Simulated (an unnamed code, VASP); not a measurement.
## Li: VASP beside the unnamed code

The input INCAR:

```
PREC = Accurate ; ENCUT = 750
EDIFF = 1E-6 ; ISMEAR = -5
SIGMA = 0.1 ; LREAL = F
LASPH = T ; NELM = 120
ALGO = Normal ; ISIF = 2
LWAVE = F ; LCHARG = F
GGA = RP ; NBANDS = 14
ISYM = 0 ; GGA_COMPAT = F
```

Contents of KPOINTS:

```
regular mesh
0
Gamma
  1 6 2
```

The input POSCAR:

```
Li
1.0
    3.0343856762      0.0000000000      0.0000000000
   -1.5171928381      2.6278550805      0.0000000000
    0.0000000000      0.0000000000     10.2162076700
Li
4
Direct
    0.0000000000      0.0000000000      0.0000000000
    0.3333333333      0.6666666667      0.2500000000
    0.0000000000      0.0000000000      0.5000000000
    0.6666666667      0.3333333333      0.7500000000
```

Input for the unnamed code:

```yaml
crystal:
  lattice:
    - [3.0343856762, 0.0, 0.0]
    - [-1.5171928381, 2.6278550805, 0.0]
    - [0.0, 0.0, 10.21620767]
  atoms:
    - { symbol: Li, position: [0.0, 0.0, 0.0] }
    - { symbol: Li, position: [0.3333333333, 0.6666666667, 0.25] }
    - { symbol: Li, position: [0.0, 0.0, 0.5] }
    - { symbol: Li, position: [0.6666666667, 0.3333333333, 0.75] }
  symmetry: { detect: false }
basis:
  ecutwfc: 420
kpoints:
  mp_grid: { grid: [1, 6, 2] }
hamiltonian:
  xc: rpbe
  dispersion: none
scf:
  occupations: { method: tetrahedron }
  self_checks: high
output:
  forces: true
  stress: true
  eigenvalues: true
```

Alike in both runs: task single point; functional RPBE; k mesh 1 × 6 × 2; occupations tetrahedron; no spin polarisation.

|  | VASP | unnamed code |
| --- | --- | --- |
| version | VASP 6.6.1 | unnamed code |
| potentials or method | VASP PAW PBE potentials, release 64 (Li_sv) | scalar-relativistic, plane waves, PAW |
| plane-wave cutoff (eV) | 750 | 420 |
| valence electrons in the cell | 12 | 12 |

The unnamed code gave:

```
gap on the k mesh at the Fermi level (eV)                     : none
pressure (GPa)                                                : -2.4
traceless stress, the component that is largest in VASP (GPa) : -7.42
rms of the force components (eV/Å)                            : 0.001
```

What did VASP give for the same quantities?

gap on the k mesh at the Fermi level (eV): none; pressure (GPa): -2.6; traceless stress, the component that is largest in VASP (GPa): -7.34; rms of the force components (eV/Å): 0.032.

VASP's potentials were made for PBE, not for RPBE. Atom by atom the forces differ by 0.032 eV/Å (rms over components). A gap of «none» marks a metal or a gap that the smearing closes. With one functional, cell and mesh, what is left measures potentials, basis and numerics. The unnamed code's warnings: band table not solved further, tetrahedron derivatives may miss energy slope.

The k mesh is coarse, so the values compare programs but aren't converged.

How long it took:

|  | VASP | unnamed code |
| --- | --- | --- |
| wall time | not given | 1.6 s |
| run on | 1 core | 1 thread |
| processor | Intel Xeon 8259CL | not recorded |
| launch command | `mpirun -np 1 vasp_std > vasp.out` | `dft run input.yaml --threads 1 --pin off --max-ram 1331MiB --backend cpu --events-out ev --progress --plain --runs-dir out` |

Each time is that of a single run on a host shared with other jobs, which can slow it. A time includes anything else that the run computed. The unnamed code was a development build.
